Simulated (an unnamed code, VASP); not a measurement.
One calculation of MnPt2, two programs

POSCAR

```
MnPt2
1.0
    2.8584044518      0.0000000000      0.0000000000
   -1.4292022259      2.4754508696      0.0000000000
    0.0000000000      0.0000000000      6.5325040000
Pt Mn
2 1
Direct
    0.6666666667      0.3333333333      0.3162060000
    0.3333333333      0.6666666667      0.6837940000
    0.0000000000      0.0000000000      0.0000000000
```

File INCAR.step1:

```
ALGO = Normal
EDIFF = 1E-5
ENCUT = 400
GGA = PE
GGA_COMPAT = False
ISIF = 2
ISMEAR = -1
ISPIN = 2
KPAR = 4
LASPH = True
LCHARG = False
LMAXMIX = 4
LORBIT = 11
LREAL = False
LWAVE = True
MAGMOM = 0 0 4
NBANDS = 28
NELM = 200
PREC = Accurate
SIGMA = 0.05
```

Contents of INCAR.step2:

```
AEXX = 0.25
ALGO = Normal
EDIFF = 1E-6
ENCUT = 400
GGA = PE
GGA_COMPAT = False
HFSCREEN = 0.3
ISIF = 2
ISMEAR = -1
ISPIN = 2
ISTART = 1
KPAR = 4
LASPH = True
LCHARG = False
LHFCALC = True
LMAXMIX = 4
LORBIT = 11
LREAL = False
LWAVE = False
MAGMOM = 0 0 4
NBANDS = 28
NELM = 200
PREC = Accurate
PRECFOCK = Normal
SIGMA = 0.05
```

Contents of KPOINTS:

```
k-points
0
Gamma
  6 6 2
```

Contents of input:

```
crystal:
  lattice:
    - [2.8584044518, 0.0, 0.0]
    - [-1.4292022259, 2.4754508696, 0.0]
    - [0.0, 0.0, 6.532504]
  atoms:
    - { symbol: Pt, position: [0.6666666667, 0.3333333333, 0.316206] }
    - { symbol: Pt, position: [0.3333333333, 0.6666666667, 0.683794] }
    - { symbol: Mn, position: [0.0, 0.0, 0.0], spin: 4.0 }
hamiltonian:
  xc: { exchange: pbe, correlation: pbe, exx: { coeff: 0.25, omega: 0.3 } }
  pseudopotentials: { kind: paw }
magnetization:
  spin_polarized: true
kpoints:
  mp_grid: { grid: [6, 6, 2] }
  band_path:
    path:
      - [[0.0, 0.0, 0.0], [0.5, 0.0, 0.0], [0.3333333333, 0.3333333333, 0.0], [0.0, 0.0, 0.0], [0.0, 0.0, 0.5], [0.5, 0.0, 0.5], [0.3333333333, 0.3333333333, 0.5], [0.0, 0.0, 0.5]]
      - [[0.5, 0.0, 0.5], [0.5, 0.0, 0.0]]
      - [[0.3333333333, 0.3333333333, 0.0], [0.3333333333, 0.3333333333, 0.5]]
    npoints: 4
scf:
  occupations: { method: fermi_dirac, width: 0.05 }
  n_extra_bands: 7
output:
  forces: true
  stress: true
  eigenvalues: true
  fatbands: false
```

Alike in both runs: functional PBE-based screened hybrid with a share of 0.25 of exact exchange and HFSCREEN = 0.3; k mesh 6 × 6 × 2; occupations fermi-dirac, width 0.05 eV; collinear spin.

```csv
,VASP,unnamed code
version,VASP 6.6.1,unnamed code
potentials or method,"VASP PAW PBE potentials, release 64 (Pt, Mn_pv)",unnamed-code PAW
plane-wave cutoff (eV),400,420
valence electrons in the cell,33,51
task,single point,band structure
```

The unnamed code gave:

```
gap on the k mesh at the Fermi level (eV)                     : none
pressure (GPa)                                                : -1.7
traceless stress, the component that is largest in VASP (GPa) : 2.58
rms of the force components (eV/Å)                            : 0.105
net moment per atom (μB)                                      : 1.63
size of the moment on the site where the two differ most (μB) : 0.32
```

Question: What did VASP give for the same quantities?

Answer: gap on the k mesh at the Fermi level (eV): none; pressure (GPa): -1.8; traceless stress, the component that is largest in VASP (GPa): 2.58; rms of the force components (eV/Å): 0.108; net moment per atom (μB): 1.63; size of the moment on the site where the two differ most (μB): 0.27.

VASP's potentials were made for PBE, not for PBE-based screened hybrid. Site moments also hang on the region over which each program counts them. Atom by atom the forces differ by 0.003 eV/Å (rms over components). A gap of «none» marks a metal or a gap that the smearing closes. VASP's potentials hold 33 valence electrons a cell and the unnamed code's 51, so a difference there can come from the potentials and not from the codes.

The k mesh is coarse, so the values compare programs but aren't converged. Spin-orbit coupling is off throughout. Noted on the unnamed code's run: the magnetic or orbital state may not be the lowest.

Cost of the runs:

- unnamed code: 64 s of wall time on 1 NVIDIA H100 GPU, with 2 threads of an AMD EPYC 7R13 (Zen 3).

Each time is that of a single run on a shared host, so it is rough. A time includes anything else that the run computed. The unnamed code was a development build.
